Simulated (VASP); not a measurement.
# AlN (P6_3/mmc) in VASP: further runs

AlN is run at these levels: LDA, r2SCAN; tasks: G0W0 quasiparticle levels.

Program: VASP 6.6.1. These are calculated values, not measurements. Logs are shortened: lines on timing, memory, paths and dates and some standing lists are left out, and cuts for length are marked.

## (1) The cell of the first run

It takes space group P6_3/mmc (No. 194, hexagonal). Conventional cell: a = 3.292 Å, b = 3.292 Å, c = 4.137 Å, α = 90.00°, β = 90.00°, γ = 120.00°. Al (site symmetry -6m2) has 5 N at 1.90 to 2.07 Å within 2.5 Å. Within 2.5 Å of N (site symmetry -6m2) lie 5 Al at 1.90 to 2.07 Å.

## (2) G0W0 quasiparticle levels, LDA

POSCAR

```
AlN
1.0
    3.2923467877      0.0000000000      0.0000000000
   -1.6461733939      2.8512559562      0.0000000000
    0.0000000000      0.0000000000      4.1369586102
Al N
2 2
Direct
    0.3333333333      0.6666666667      0.2500000000
    0.6666666667      0.3333333333      0.7500000000
    0.6666666667      0.3333333333      0.2500000000
    0.3333333333      0.6666666667      0.7500000000
```

INCAR.step1

```
  ALGO = Normal
  EDIFF = 1E-8
  ENCUT = 500
  ISMEAR = 0
  LASPH = True
  LCHARG = False
  LREAL = False
  LWAVE = True
  NELM = 80
  PREC = Accurate
  SIGMA = 0.01
```

INCAR.step2

```
  ALGO = Exact
  EDIFF = 1E-8
  ENCUT = 500
  ISMEAR = 0
  ISTART = 1
  LASPH = True
  LCHARG = False
  LOPTICS = True
  LREAL = False
  LWAVE = True
  NBANDS = 59
  NELM = 1
  PREC = Accurate
  SIGMA = 0.01
```

INCAR.step3

```
  ALGO = EVGW0
  EDIFF = 1E-8
  ENCUT = 500
  ENCUTGW = 60.0
  ISMEAR = 0
  ISTART = 1
  LASPH = True
  LCHARG = False
  LREAL = False
  LWAVE = False
  NBANDS = 59
  NBANDSGW = 16
  NELMGW = 1
  NOMEGA = 48
  PREC = Accurate
  PRECFOCK = Fast
  SIGMA = 0.01
```

KPOINTS

```
k-points
0
Gamma
  6 6 4
```

Potentials or basis: VASP PAW LDA potentials, release 64 (Al_GW, N_GW).

Command:

```console
$ cat potpaw_LDA.64/Al_GW/POTCAR potpaw_LDA.64/N_GW/POTCAR > POTCAR
$ cp INCAR.step1 INCAR
$ mpirun -np 1 vasp_std > vasp.out
$ cp INCAR.step2 INCAR
$ mpirun -np 1 vasp_std > vasp.out
$ cp INCAR.step3 INCAR
$ mpirun -np 1 vasp_std > vasp.out
```

OUTCAR:

```text
EDIFF = 1E-8
   ENCUT = 500
   ENCUTGW = 60.0
   ISMEAR = 0
   ISTART = 1
   LASPH = True
   LREAL = False
   NELMGW = 1
   PREC = Accurate
   PRECFOCK = Fast

 ion  position               nearest neighbor table
   1  0.333  0.667  0.250-   3 1.90   3 1.90   3 1.90   4 2.07   4 2.07
   2  0.667  0.333  0.750-   4 1.90   4 1.90   4 1.90   3 2.07   3 2.07
   3  0.667  0.333  0.250-   1 1.90   1 1.90   1 1.90   2 2.07   2 2.07
   4  0.333  0.667  0.750-   2 1.90   2 1.90   2 1.90   1 2.07   1 2.07

  LATTYP: Found a hexagonal cell.
 ALAT       =     3.2923467877
 C/A-ratio  =     1.2565379278

  Lattice vectors:

 A1 = (   3.2923467877,   0.0000000000,   0.0000000000)
 A2 = (  -1.6461733939,   2.8512559562,   0.0000000000)
 A3 = (   0.0000000000,   0.0000000000,   4.1369586102)

Analysis of symmetry for initial positions (statically):
=====================================================================
 Subroutine PRICEL returns:
 Original cell was already a primitive cell.

 Routine SETGRP: Setting up the symmetry group for a
 hexagonal supercell.

 Subroutine GETGRP returns: Found 24 space group operations
 (whereof 12 operations were pure point group operations)
 out of a pool of 24 trial point group operations.

The static configuration has the point symmetry D_3d.
 The point group associated with its full space group is D_6h.

Analysis of symmetry for dynamics (positions and initial velocities):
=====================================================================
 Subroutine PRICEL returns:
 Original cell was already a primitive cell.

 Routine SETGRP: Setting up the symmetry group for a
 hexagonal supercell.

 Subroutine GETGRP returns: Found 24 space group operations
 (whereof 12 operations were pure point group operations)
 out of a pool of 24 trial point group operations.

The dynamic configuration has the point symmetry D_3d.
 The point group associated with its full space group is D_6h.

 Subroutine INISYM returns: Found 24 space group operations
 (whereof 12 operations are pure point group operations),
 and found     1 'primitive' translations

----------------------------------------------------------------------------------------

                                     Primitive cell

  volume of cell :      38.8350

  direct lattice vectors                    reciprocal lattice vectors
     3.292346788  0.000000000  0.000000000     0.303734711  0.175361317  0.000000000
    -1.646173394  2.851255956  0.000000000     0.000000000  0.350722634  0.000000000
     0.000000000  0.000000000  4.136958610     0.000000000  0.000000000  0.241723472

  length of vectors
     3.292346788  3.292346788  4.136958610     0.350722634  0.350722634  0.241723472

  position of ions in fractional coordinates (direct lattice)
     0.333333333  0.666666667  0.250000000
     0.666666667  0.333333333  0.750000000
     0.666666667  0.333333333  0.250000000
     0.333333333  0.666666667  0.750000000

  ion indices of the primitive-cell ions
   primitive index   ion index
                 1           1
                 2           2
                 3           3
                 4           4

----------------------------------------------------------------------------------------

 KPOINTS: k-points

Automatic generation of k-mesh.
 Grid dimensions read from file:
 generate k-points for:    6    6    4

 Generating k-lattice:

  Cartesian coordinates                     Fractional coordinates (reciprocal lattice)
     0.050622452  0.029226886  0.000000000     0.166666667  0.000000000  0.000000000
     0.000000000  0.058453772  0.000000000     0.000000000  0.166666667  0.000000000
     0.000000000  0.000000000  0.060430868     0.000000000  0.000000000  0.250000000

  Length of vectors
     0.058453772  0.058453772  0.060430868

  Shift w.r.t. Gamma in fractional coordinates (k-lattice)
     0.000000000  0.000000000  0.000000000

 Subroutine IBZKPT returns following result:
 ===========================================

 Found     21 irreducible k-points:

 Following reciprocal coordinates:
            Coordinates               Weight
  0.000000  0.000000  0.000000      1.000000
  0.166667  0.000000  0.000000      6.000000
  0.333333  0.000000  0.000000      6.000000
  0.500000  0.000000  0.000000      3.000000
  0.166667  0.166667  0.000000      6.000000
  0.333333  0.166667  0.000000     12.000000
[... 13 lines left out ...]
  0.333333  0.166667  0.500000     12.000000
  0.333333  0.333333  0.500000      2.000000
   k-points           NKPTS =     21   k-points in BZ     NKDIM =    144   number of bands    NBANDS=     59
   number of dos      NEDOS =    301   number of ions     NIONS =      4
   total plane-waves  NPLWV =  17280
   dimension x,y,z NGX =    24 NGY =   24 NGZ =   30
   dimension x,y,z NGXF=    48 NGYF=   48 NGZF=   60
   ions per type =               2   2
   NGX,Y,Z   is equivalent  to a cutoff of  12.12, 12.12, 12.06 a.u.
   NGXF,Y,Z  is equivalent  to a cutoff of  24.24, 24.24, 24.11 a.u.
 SYSTEM =  unknown system
   PREC   = accura    normal or accurate (medium, high low for compatibility)
   ISTART =      1    job   : 0-new  1-cont  2-samecut
   ICHARG =      0    charge: 1-file 2-atom 10-const
   ISPIN  =      1    spin polarized calculation?
   LNONCOLLINEAR =      F non collinear calculations
   LSORBIT =      F    spin-orbit coupling
   LASPH  =      T    aspherical Exc in radial PAW
   ENCUT  =  500.0 eV  36.75 Ry    6.06 a.u.   6.00  6.00  7.54*2*pi/ulx,y,z
   NELM   =     60;   NELMIN=  2; NELMDL=  0     # of ELM steps
   EDIFF  = 0.1E-07   stopping-criterion for ELM
   LREAL  =      F    real-space projection
   EDIFFG = 0.1E-06   stopping-criterion for IOM
   NSW    =      0    number of steps for IOM
   IBRION =     -1    ionic relax: 0-MD 1-quasi-New 2-CG
   NFREE  =      0    steps in history (QN), initial steepest desc. (CG)
   ISIF   =      0    stress and relaxation
   ISYM   =      3    0-nonsym 1-usesym 2-fastsym
   POTIM  = 0.5000    time-step for ionic-motion
   TEBEG  =    0.0;   TEEND  =   0.0 temperature during run
   PSTRESS=    0.0 pullay stress
   NELECT =      16.0000    total number of electrons
   NUPDOWN=      -1.0000    fix difference up-down
   EMIN   =  10.00;   EMAX   =-10.00  energy-range for DOS
   EFERMI =   0.00;   METHOD = LEGACY
   ISMEAR =     0;   SIGMA  =   0.01  broadening in eV -4-tet -1-fermi 0-gaus
   EFERMI_NEDOS =   21; number of points for ismear=-14 and -15
   IALGO  =     38    algorithm
   IMIX   =      4    mixing-type and parameters
     AMIX     =   0.40;   BMIX     =  1.00
     AMIX_MAG =   1.60;   BMIX_MAG =  1.00
  volume/ion in A,a.u.               =       9.71        65.52
  Fermi-wavevector in a.u.,A,eV,Ry     =   1.218168  2.302004 20.190137  1.483933
  Thomas-Fermi vector in A             =   2.353464
   LORBIT       =      0    0 simple, 1 ext, 2 COOP (PROOUT), +10 PAW based schemes
   GGA     = CA    functional components
   LHFCALC =     T    Hartree Fock is set to
   PRECFOCK=fast      Normal, Fast or Accurate (Low or Medium for compatibility)
   ENCUT4O =  -1.0   cutoff for four orbital integrals eV
   NKREDX  =     1    reduce k-point grid by
   NKREDY  =     1    reduce k-point grid by
   NKREDZ  =     1    reduce k-point grid by
   AEXX    =    1.0000 exact exchange contribution
   HFSCREEN=    0.0000 screening length (either q_TF or 0.3 A-1)
   HFSCREENC=   0.0000 screening length for correlation (either q_TF or 0.3 A-1)
   ENCUTFOCK=  -1.0 apply spherical cutoff to Coloumb kernel
   IVDW    =     0    specifies the selected vdW correction
   LEPSILON=     F    determine dielectric tensor
   LRPA    =     F    only Hartree local field effects (RPA)
   LRPAFORCE           =     F    calculate RPA forces
   ENCUTGW             =  60.0    cutoff for response function in eV
   ENCUTGWSOFT         =  48.0    soft cutoff for Coulomb kernel in GW response function in eV
   ENCUTLF             =  -1.0    cutoff for local field effects
   NELMGW              =     1    number of iterations in solving QP/BSE equation
   NELMHF              =     1    number of iterations in the inner HF iteration
   NKREDLFX            =     1    NKREDLFY  =   1   NKREDLFZ  =   1
 non-spin polarized calculation
 Gauss-broadening in eV      SIGMA  =   0.01
  energy-cutoff  :      500.00
  volume of cell :       38.83
 maximum number of plane-waves:      1002
  NGX = 14; NGY = 14; NGZ = 18
   NGX = 13   NGY = 13   NGZ = 15
 maximum number of plane-waves:        48
 NGX is ok and might be reduce to    10

 QP shifts <psi_nk| G(iteration)W_0 |psi_nk>: iteration 1
 for sc-GW calculations column KS-energies equals QP-energies in previous step
 and V_xc(KS)=  KS-energies - (<T + V_ion + V_H > + <T+V_H+V_ion>^1  + <V_x>^1)

 k-point   1 :       0.0000    0.0000    0.0000
  band No.  KS-energies  QP-energies   sigma(KS)   V_xc(KS)     V^pw_x(r,r')   Z            occupation Imag(sigma)

      1      -9.8017     -11.0910     -16.4618     -14.7014     -24.6924       0.7323       2.0000       1.3115
      2      -5.9155      -7.0268     -18.3135     -16.7921     -26.1070       0.7305       2.0000       0.8028
      3      -0.0228      -0.7610     -14.6932     -13.6971     -19.3548       0.7412       2.0000       0.2346
      4       3.6571       3.2295     -16.4451     -15.8956     -20.3168       0.7782       2.0000       0.1115
      5       3.6571       3.2295     -16.4451     -15.8956     -20.3168       0.7782       2.0000       0.1115
      6       5.3806       5.1491     -16.9693     -16.6763     -20.5266       0.7898       2.0000       0.0930
[... 8 lines left out ...]
     15      18.8851      20.4865      -9.0821     -11.0519      -4.4633       0.8129       0.0000      -0.1341
     16      18.8851      20.4865      -9.0821     -11.0519      -4.4633       0.8129       0.0000      -0.1341

 k-point   2 :       0.1667    0.0000    0.0000
  band No.  KS-energies  QP-energies   sigma(KS)   V_xc(KS)     V^pw_x(r,r')   Z            occupation Imag(sigma)

      1      -9.4781     -10.7494     -16.5662     -14.8343     -24.7515       0.7341       2.0000       1.2728
      2      -5.9223      -7.0372     -18.3703     -16.8438     -26.1690       0.7304       2.0000       0.8004
      3       0.3201      -0.4005     -14.7757     -13.8088     -19.3490       0.7452       2.0000       0.2176
      4       2.6248       2.0695     -15.5896     -14.8696     -19.4887       0.7713       2.0000       0.1277
      5       3.2485       2.7574     -16.1574     -15.5236     -20.0644       0.7749       2.0000       0.1175
      6       4.4593       4.0765     -16.3460     -15.8591     -19.8586       0.7861       2.0000       0.0992
[... 8 lines left out ...]
     15      17.8082      19.3159      -8.9412     -10.7906      -4.4152       0.8152       0.0000      -0.1201
     16      19.0094      20.7907      -9.5854     -11.8388      -4.5231       0.7905       0.0000      -0.1741
[... 348 lines left out ...]
      5       2.6960       2.0907     -15.2368     -14.4549     -19.0424       0.7742       2.0000       0.1269
      6       2.6960       2.0907     -15.2368     -14.4549     -19.0424       0.7742       2.0000       0.1269
[... 8 lines left out ...]
     15      19.3126      21.2448     -10.8486     -13.3315      -5.6527       0.7782       0.0000      -0.2055
     16      19.3126      21.2448     -10.8486     -13.3315      -5.6527       0.7782       0.0000      -0.2055

 k-point  21 :       0.3333    0.3333    0.5000
  band No.  KS-energies  QP-energies   sigma(KS)   V_xc(KS)     V^pw_x(r,r')   Z            occupation Imag(sigma)

      1      -6.8880      -8.0550     -17.9783     -16.3929     -25.8974       0.7361       2.0000       0.9314
      2      -6.8880      -8.0550     -17.9783     -16.3929     -25.8974       0.7361       2.0000       0.9314
      3       0.0088      -0.6836     -14.7031     -13.7700     -19.2881       0.7421       2.0000       0.2245
      4       0.0088      -0.6836     -14.7031     -13.7700     -19.2881       0.7421       2.0000       0.2245
      5       1.7357       1.0114     -14.5567     -13.6095     -18.4492       0.7646       2.0000       0.1462
      6       1.7357       1.0114     -14.5567     -13.6095     -18.4492       0.7646       2.0000       0.1462
[... 8 lines left out ...]
     15      19.6160      21.2401      -8.7515     -10.8120      -3.4174       0.7882       0.0000      -0.2227
     16      19.6160      21.2401      -8.7515     -10.8120      -3.4174       0.7882       0.0000      -0.2227
```

It took 3 min on 1 thread of Intel Xeon 6975P-C (Granite Rapids), shared host; peak memory 0.59 GiB.

What came out:

```
Quasiparticle gap                                   : 4.49 eV
Least direct quasiparticle gap                      : 4.49 eV
Band gap of the starting levels on the mesh         : 3.48 eV
Least direct gap of the starting levels on the mesh : 3.48 eV
```

Caveat: the k points lie up to 0.38 Å⁻¹ apart; bands, screening cutoff and mesh are small and nothing is extrapolated, so the quasiparticle values aren't converged.

(Part 1 of 2 ends here.)
